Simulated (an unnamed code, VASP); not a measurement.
One calculation of GaP, two programs

Contents of INCAR:

```
SYSTEM = GaP
PREC     = Accurate       ! precision mode
ENCUT    = 520            ! plane-wave cutoff, eV
EDIFF    = 1E-6           ! SCF threshold, eV
ISMEAR   = 0              ! smearing method
SIGMA    = 0.05           ! smearing width, eV
LREAL    = .FALSE.        ! projectors in reciprocal space
LASPH    = .TRUE.         ! aspherical terms in the spheres
NELM     = 80             ! most SCF steps
ALGO     = Normal         ! electronic algorithm
ISIF     = 2              ! what is computed and relaxed
LWAVE    = .FALSE.        ! write WAVECAR
LCHARG   = .FALSE.        ! write CHGCAR
GGA      = CA             ! functional
NBANDS   = 26             ! bands
```

KPOINTS

```
regular mesh
0
G
  9 9 9
  0 0 0
```

File POSCAR:

```
GaP
1.0
    1.8538862748      1.0703417398      6.9505904213
   -1.8538862748      1.0703417398      6.9505904213
    0.0000000000     -2.1406834796      6.9505904213
Ga P
2 2
Direct
    0.4359784395      0.4359784395      0.4359784395
    0.5640215605      0.5640215605      0.5640215605
    0.0580350955      0.0580350955      0.0580350955
    0.9419649045      0.9419649045      0.9419649045
```

Input for the unnamed code:

```yaml
crystal:
  lattice:
    - [1.8538862748, 1.0703417398, 6.9505904213]
    - [-1.8538862748, 1.0703417398, 6.9505904213]
    - [0.0, -2.1406834796, 6.9505904213]
  atoms:
    - { symbol: Ga, position: [0.4359784395, 0.4359784395, 0.4359784395] }
    - { symbol: Ga, position: [0.5640215605, 0.5640215605, 0.5640215605] }
    - { symbol: P, position: [0.0580350955, 0.0580350955, 0.0580350955] }
    - { symbol: P, position: [0.9419649045, 0.9419649045, 0.9419649045] }
basis:
  ecutwfc: 420
kpoints:
  mp_grid: { grid: [9, 9, 9] }
hamiltonian:
  xc: lda
  pseudopotentials: { kind: paw, paw: { folder: soft_1 } }
scf:
  occupations: { method: gaussian, width: 0.05 }
output:
  forces: true
  stress: true
  eigenvalues: true
```

Alike in both runs: task single point; functional LDA; k mesh 9 × 9 × 9; occupations gaussian, width 0.05 eV; no spin polarisation.

```csv
,VASP,unnamed code
version,VASP 6.6.1,unnamed code
potentials or method,"VASP PAW LDA potentials, release 64 (Ga_d, P)","scalar-relativistic, plane waves, PAW"
plane-wave cutoff (eV),520,420
valence electrons in the cell,36,36
```

The unnamed code gave:

```
gap on the k mesh at the Fermi level (eV)                     : none
pressure (GPa)                                                : -2.9
traceless stress, the component that is largest in VASP (GPa) : -12.84
rms of the force components (eV/Å)                            : 0.333
```

**Question.** What did VASP give for the same quantities?

**Answer.** gap on the k mesh at the Fermi level (eV): none; pressure (GPa): -2.8; traceless stress, the component that is largest in VASP (GPa): -12.90; rms of the force components (eV/Å): 0.342.

The unnamed code warns that its potentials were made for another functional, while VASP's fit it. LDA's correlation is that of Perdew and Zunger in VASP and of Perdew and Wang (1992) in the unnamed code. Atom by atom the forces differ by 0.009 eV/Å (rms over components). A gap of «none» marks a metal or a gap that the smearing closes.

Cost of the runs:

|  | unnamed code | VASP |
| --- | --- | --- |
| wall time | 7.8 s | not given |
| run on | 1 thread | 1 core |
| processor | Intel Xeon Platinum 8259CL (Skylake/Cascade Lake) | Intel Xeon 6975P-C (Granite Rapids) |
| launch command | `dft run input.yaml --threads 1 --pin off --max-ram 2048MiB --backend cpu --events-out ev --progress --plain --runs-dir out` | `mpirun -np 1 vasp_std > vasp.out` |

Each run was timed once on a shared host, so it is rough. A run may also have computed things that aren't shown. The unnamed code was a development build. These times show the scale of the cost.
